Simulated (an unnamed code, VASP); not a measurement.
# Two plane-wave programs on Te

The input INCAR:

```
SYSTEM = Te
  PREC = Accurate
  ENCUT = 500
  EDIFF = 1E-7
  ISMEAR = 0
  SIGMA = 0.1
  LREAL = .False.
  LASPH = .True.
  NELM = 120
  ALGO = Normal
  ISIF = 3
  LWAVE = .False.
  LCHARG = .False.
  GGA = PE
  IBRION = 2
  NSW = 90
  EDIFFG = -0.04
  GGA_COMPAT = .False.
  NELMIN = 4
```

File KPOINTS:

```
regular mesh
0
Gamma
  6 6 2
  0 0 0
```

Contents of POSCAR:

```
Te
1.0
    2.8262884400      0.0000000000      0.0000000000
   -1.4131442200      2.4476375900      0.0000000000
    0.0000000000      0.0000000000      9.8082490000
Te
2
Direct
    0.3333333300      0.6666666700      0.0000000000
    0.6666666700      0.3333333300      0.0000000000
```

Input for the unnamed code:

```yaml
crystal:
  lattice:
    - [2.82628844, 0.0, 0.0]
    - [-1.41314422, 2.44763759, 0.0]
    - [0.0, 0.0, 9.808249]
  atoms:
    - { symbol: Te, position: [0.33333333, 0.66666667, 0.0] }
    - { symbol: Te, position: [0.66666667, 0.33333333, 0.0] }
basis:
  ecutwfc: 420
kpoints:
  mp_grid: { grid: [6, 6, 2] }
hamiltonian:
  xc: pbe
scf:
  occupations: { method: gaussian, width: 0.1 }
  lower_state_search: "off"
output:
  forces: true
  stress: true
  eigenvalues: true
relax:
  adjacent_minimum: "off"
  f_tol: 0.04
  max_steps: 70
  cell: { stress_tol: 0.4 }
```

Alike in both runs: task relaxation of cell and atoms; functional PBE; k mesh 6 × 6 × 2; occupations gaussian, width 0.1 eV; no spin polarisation.

```csv
,VASP,unnamed code
version,VASP 6.6.1,unnamed code
potentials or method,"VASP PAW PBE potentials, release 64 (Te), cutoff 500 eV","scalar-relativistic, plane waves, PAW"
valence electrons in the cell,12,32
```

The unnamed code gave:

```
gap on the k mesh at the Fermi level, each at its own relaxed structure (eV)  : none
relaxed volume (Å³/atom)                                                      : 64.36
relaxed length of the cell vector where the two differ most in proportion (Å) : 5.729
```

Task: What did VASP give for the same quantities?

Result: gap on the k mesh at the Fermi level, each at its own relaxed structure (eV): none; relaxed volume (Å³/atom): 110.21; relaxed length of the cell vector where the two differ most in proportion (Å): 9.806.

A gap of «none» marks a metal or a gap that the smearing closes. One of these differences is far larger than is usual between the two programs; its cause wasn't traced. VASP's potentials hold 12 valence electrons a cell and the unnamed code's 32, so a difference there can come from the potentials and not from the codes.

The k mesh is coarse, so the values compare programs but aren't converged. Neither program's run includes spin-orbit coupling. Noted on VASP's run: the volume moved by over 15 %.

How long it took:

|  | unnamed code | VASP |
| --- | --- | --- |
| wall time | 75 s | not given |
| run on | 1 thread | 1 core |
| processor | Intel Xeon at 2.7 GHz | Intel Xeon Platinum 8375C (Ice Lake) |
| launch command | `dft run input.yaml --threads 1 --pin off --max-ram 2560MiB --backend cpu --events-out ev --progress --plain --runs-dir out` | `mpirun -np 1 vasp_std > vasp.out` |

Each run was timed once on a host shared with other jobs, which can slow it. The unnamed code's time covers its whole relaxation, of 31 steps. The unnamed code was a development build. These times show the scale of the cost.
